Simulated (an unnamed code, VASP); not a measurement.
BiB in VASP and in the unnamed code

```
B Bi
1.0
     3.85480   -0.09637    0.00000
    -2.01086    3.38654    0.00000
     0.00000    0.00000   24.60000
B Bi
1 1
Cartesian
  -0.0396 2.2261 7.9579
  1.8835 1.0640 8.4421
```

Change from the starting cell: shear_xy strain -5.0%.

Alike in both runs: task single point; functional HSE06; k mesh 6 × 6 × 1; no spin polarisation.

```csv
,VASP,unnamed code
version,VASP 6.6.1,unnamed code
potentials or method,"VASP PAW PBE potentials, release 64 (B, Bi_d)","plane waves, PAW"
plane-wave cutoff (eV),420,420
occupations,"gaussian, width 0.01 eV",fixed
valence electrons in the cell,18,18
```

```csv
,VASP,unnamed code,unnamed code less VASP
gap on the k mesh at the Fermi level (eV),0.87,0.87,+0.002
rms of the force components (eV/Å),0.026,0.024,-0.0023
```

Atom by atom the forces differ by 0.002 eV/Å (rms over components). The unnamed code's warnings: stress exchange threshold loose, stress scf threshold loose.

Spin-orbit coupling is off throughout.

Cost of the runs:

|  | VASP | unnamed code |
| --- | --- | --- |
| wall time | not given | 247 s |
| run on | 1 core | 4 threads |
| processor | Intel Xeon 8259CL | Arm Neoverse N1 |
| launch command | `mpirun -np 1 vasp_std > vasp.out` | `dft run input.yaml --threads 4 --pin off --max-ram 5529MiB --backend cpu --events-out ev --progress --plain --runs-dir out` |

Each run was timed once on a host shared with other jobs, which can slow it. A time includes anything else that the run computed. The unnamed code was a development build. These times show the scale of the cost.
